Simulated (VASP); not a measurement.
# Tl in VASP: single point with PBE

Aim: the single point of Tl with PBE.

Everything below comes from runs of VASP 6.6.1. Logs are shortened: lines on timing, memory, paths and dates and some standing lists are left out, and cuts for length are marked.

## 1. The cell of the first run

The cell holds a sublattice, 1 atom: a = 4.115 Å, b = 4.115 Å, c = 7.178 Å, α = 90.00°, β = 90.00°, γ = 120.00°.

## 2. Single point, PBE

INCAR reads:

```
ALGO     = Normal         # electronic algorithm
EDIFF    = 1E-6           # SCF threshold, eV
ENCUT    = 400            # plane-wave cutoff, eV
GGA      = PE             # functional
GGA_COMPAT= False        
ISIF     = 2              # what is computed and relaxed
ISMEAR   = 0              # smearing method
LASPH    = True           # aspherical terms in the spheres
LCHARG   = False          # write CHGCAR
LREAL    = False          # projectors in reciprocal space
LWAVE    = False          # write WAVECAR
NBANDS   = 12             # bands
NELM     = 120            # most SCF steps
PREC     = Accurate       # precision mode
SIGMA    = 0.1            # smearing width, eV
```

KPOINTS reads:

```
k-points
0
Gamma
  9 9 4
```

POSCAR reads:

```
Tl
1.0
    4.1151798176      0.0000000000      0.0000000000
   -2.0575899088      3.5638502632      0.0000000000
    0.0000000000      0.0000000000      7.1780600000
Tl
1
Direct
    0.0000000000      0.0000000000      0.5000000000
```

Potentials or basis: VASP PAW PBE potentials, release 64 (Tl_d).

Started as:

```sh
> cat potpaw_PBE.64/Tl_d/POTCAR > POTCAR
> mpirun -np 1 vasp_std > vasp.out
```

OUTCAR:

```text
EDIFF = 1E-6
   ENCUT = 400
   GGA = PE
   ISIF = 2
   ISMEAR = 0
   LASPH = True
   LREAL = False
   NELM = 120
   PREC = Accurate

 ion  position               nearest neighbor table
   1  0.000  0.000  0.500-

  LATTYP: Found a hexagonal cell.
 ALAT       =     4.1151798176
 C/A-ratio  =     1.7442882980

  Lattice vectors:

 A1 = (   4.1151798176,   0.0000000000,   0.0000000000)
 A2 = (  -2.0575899088,   3.5638502632,   0.0000000000)
 A3 = (   0.0000000000,   0.0000000000,   7.1780600000)

Analysis of symmetry for initial positions (statically):
=====================================================================
 Subroutine PRICEL returns:
 Original cell was already a primitive cell.

 Routine SETGRP: Setting up the symmetry group for a
 hexagonal supercell.

 Subroutine GETGRP returns: Found 24 space group operations
 (whereof 24 operations were pure point group operations)
 out of a pool of 24 trial point group operations.

The static configuration has the point symmetry D_6h.

Analysis of symmetry for dynamics (positions and initial velocities):
=====================================================================
 Subroutine PRICEL returns:
 Original cell was already a primitive cell.

 Routine SETGRP: Setting up the symmetry group for a
 hexagonal supercell.

 Subroutine GETGRP returns: Found 24 space group operations
 (whereof 24 operations were pure point group operations)
 out of a pool of 24 trial point group operations.

The dynamic configuration has the point symmetry D_6h.

 Subroutine INISYM returns: Found 24 space group operations
 (whereof 24 operations are pure point group operations),
 and found     1 'primitive' translations

----------------------------------------------------------------------------------------

                                     Primitive cell

  volume of cell :     105.2726

  direct lattice vectors                    reciprocal lattice vectors
     4.115179818  0.000000000  0.000000000     0.243002747  0.140297701  0.000000000
    -2.057589909  3.563850263  0.000000000     0.000000000  0.280595403  0.000000000
     0.000000000  0.000000000  7.178060000     0.000000000  0.000000000  0.139313408

  length of vectors
     4.115179818  4.115179818  7.178060000     0.280595403  0.280595403  0.139313408

  position of ions in fractional coordinates (direct lattice)
     0.000000000  0.000000000  0.500000000

  ion indices of the primitive-cell ions
[... 81 lines left out ...]
   ISYM   =      2    0-nonsym 1-usesym 2-fastsym
   POTIM  = 0.5000    time-step for ionic-motion
   TEBEG  =    0.0;   TEEND  =   0.0 temperature during run
   PSTRESS=    0.0 pullay stress
   NELECT =      13.0000    total number of electrons
   NUPDOWN=      -1.0000    fix difference up-down
   EMIN   =  10.00;   EMAX   =-10.00  energy-range for DOS
   EFERMI =   0.00;   METHOD = LEGACY
   ISMEAR =     0;   SIGMA  =   0.10  broadening in eV -4-tet -1-fermi 0-gaus
   EFERMI_NEDOS =   21; number of points for ismear=-14 and -15
   IALGO  =     38    algorithm
   IMIX   =      4    mixing-type and parameters
     AMIX     =   0.40;   BMIX     =  1.00
     AMIX_MAG =   1.60;   BMIX_MAG =  1.00
  volume/ion in A,a.u.               =     105.27       710.41
  Fermi-wavevector in a.u.,A,eV,Ry     =   0.815238  1.540576  9.042598  0.664612
  Thomas-Fermi vector in A             =   1.925289
   LORBIT       =      0    0 simple, 1 ext, 2 COOP (PROOUT), +10 PAW based schemes
   GGA     = PE    functional components
   LHFCALC =     F    Hartree Fock is set to
   AEXX    =    0.0000 exact exchange contribution
   IVDW    =     0    specifies the selected vdW correction
   LEPSILON=     F    determine dielectric tensor
   LRPA    =     F    only Hartree local field effects (RPA)
 non-spin polarized calculation
 Gauss-broadening in eV      SIGMA  =   0.10
  energy-cutoff  :      400.00
  volume of cell :      105.27
 maximum number of plane-waves:      1933
 NGX is ok and might be reduce to    28
   NGX = 13   NGY = 13   NGZ = 23

 number of electron      13.0000003 magnetization

 Free energy of the ion-electron system (eV)
  ---------------------------------------------------
  ext. energy  EPLUGINS =         0.00000000
  ---------------------------------------------------
  free energy    TOTEN  =        -1.46426137 eV

  energy without entropy =       -1.45958000  energy(sigma->0) =       -1.46192068

 E-fermi :  -0.3452     XC(G=0):  -4.7015

 val. band max:       -0.3971859781   @ k =   0.1111   0.0000   0.2500
 cond. band min:      -0.3001221465   @ k =   0.1111   0.1111   0.5000
 fundamental gap:      0.0970638316
 Fermi energy:        -0.3452415107

 k-point     1 :       0.0000    0.0000    0.0000
  band No.  band energies     occupation
      1     -12.2874      2.00000
      2     -12.1782      2.00000
      3     -12.1782      2.00000
      4     -12.1140      2.00000
      5     -12.1140      2.00000
      6      -7.3001      2.00000
      7      -0.2942      0.47082
      8       2.0140      0.00000
      9       4.9414      0.00000
     10       4.9414      0.00000
     11       7.4467      0.00000
     12       8.7372      0.00000
[... 331 lines left out ...]
 k-point    24 :       0.3333    0.3333    0.2500
  band No.  band energies     occupation
      1     -12.2234      2.00000
      2     -12.2145      2.00000
      3     -12.2145      2.00000
      4     -12.0655      2.00000
      5     -12.0655      2.00000
      6      -5.6494      2.00000
      7      -0.0078      0.00000
      8      -0.0078      0.00000
      9       1.7913      0.00000
     10       4.9886      0.00000
     11       4.9886      0.00000
     12       6.3537      0.00000

 [... further k-points ...]

------------------------ aborting loop because EDIFF is reached ----------------------------------------

  FORCE on cell =-STRESS in cart. coord.  units (eV):
  Direction    XX          YY          ZZ          XY          YZ          ZX
  --------------------------------------------------------------------------------------
  -------------------------------------------------------------------------------------
  Total       -1.3786011     -1.3786011     -0.0778154      0.0000000      0.0000000     -0.0000000
  in kB      -20.9813710    -20.9813710     -1.1842967      0.0000000      0.0000000     -0.0000000
  external PRESSURE =     -14.3823462 kB  Pullay stress =       0.0000000 kB

 VOLUME and BASIS-vectors are now :
 -----------------------------------------------------------------------------
  energy-cutoff  :      400.00
  volume of cell :      105.27
      direct lattice vectors                 reciprocal lattice vectors
     4.115179818  0.000000000  0.000000000     0.243002747  0.140297701  0.000000000
    -2.057589909  3.563850263  0.000000000     0.000000000  0.280595403  0.000000000
     0.000000000  0.000000000  7.178060000     0.000000000  0.000000000  0.139313408

 POSITION                                       TOTAL-FORCE (eV/Angst)
 -----------------------------------------------------------------------------------
      0.00000      0.00000      3.58903         0.000000      0.000000      0.000000
 -----------------------------------------------------------------------------------
    total drift:                               -0.000000      0.000000      0.000000

  FREE ENERGIE OF THE ION-ELECTRON SYSTEM (eV)
  ---------------------------------------------------
  free  energy   TOTEN  =        -1.4642613698 eV

  energy  without entropy=       -1.4595800000  energy(sigma->0) =       -1.46192068
```

OSZICAR:

```text
N       E                     dE             d eps       ncg     rms          rms(c)
DAV:   1     0.511920533062E+02    0.51192E+02   -0.48701E+03   888   0.652E+02
DAV:   2    -0.289730741094E+00   -0.51482E+02   -0.49942E+02   976   0.154E+02
DAV:   3    -0.148390963587E+01   -0.11942E+01   -0.11925E+01  1008   0.227E+01
DAV:   4    -0.149644897462E+01   -0.12539E-01   -0.12538E-01  1236   0.248E+00
DAV:   5    -0.149656201111E+01   -0.11304E-03   -0.11304E-03  1028   0.175E-01    0.617E-01
DAV:   6    -0.147867117635E+01    0.17891E-01   -0.79492E-03   944   0.736E-01    0.423E-01
DAV:   7    -0.146210852098E+01    0.16563E-01   -0.21925E-02   916   0.116E+00    0.140E-01
DAV:   8    -0.146249641268E+01   -0.38789E-03   -0.32051E-03   948   0.362E-01    0.788E-02
DAV:   9    -0.146387338004E+01   -0.13770E-02   -0.11414E-03   880   0.158E-01    0.341E-02
DAV:  10    -0.146402111311E+01   -0.14773E-03   -0.72289E-05   932   0.417E-02    0.212E-02
DAV:  11    -0.146425710991E+01   -0.23600E-03   -0.28594E-04   872   0.542E-02    0.431E-03
DAV:  12    -0.146425837266E+01   -0.12628E-05   -0.44011E-06   948   0.722E-03    0.225E-03
DAV:  13    -0.146426127746E+01   -0.29048E-05   -0.35056E-06   876   0.619E-03    0.239E-04
DAV:  14    -0.146426136978E+01   -0.92325E-07   -0.10521E-07   880   0.110E-03
   1 F= -.14642614E+01 E0= -.14619207E+01  d E =-.468137E-02
```

stdout:

```text
POSCAR found type information on POSCAR Tl
 POSCAR found :  1 types and       1 ions
 scaLAPACK will be used
 LDA part: xc-table for (Slater+PW92), standard interpolation
 POSCAR, INCAR and KPOINTS ok, starting setup
 FFT: planning ... GRIDC
 FFT: planning ... GRID_SOFT
 FFT: planning ... GRID
 WAVECAR not read
 entering main loop
```

It took 18 s on 1 thread of AMD EPYC 7R13 (Zen 3), shared host; peak memory 0.16 GiB.

Results:

```
Free energy            : -1.4643 eV
Pressure               : -1.4 GPa
Band gap on the k mesh : zero (an odd number of electrons rules out a gap without spin polarisation)
```

Levels at points of the mesh, in eV from the Fermi level:
```csv
k point,band 2,band 3,band 4,band 5,band 6,band 7,band 8,band 9,band 10,band 11
"(0.00, 0.00, 0.00)",-11.83,-11.83,-11.77,-11.77,-6.95,0.05,2.36,5.29,5.29,7.79
"(0.00, 0.00, 0.50)",-11.83,-11.83,-11.77,-11.77,-6.95,-0.38,4.53,5.09,5.30,5.30
```

Caveat: spin-orbit coupling is left out, which moves the levels of the heavy elements.
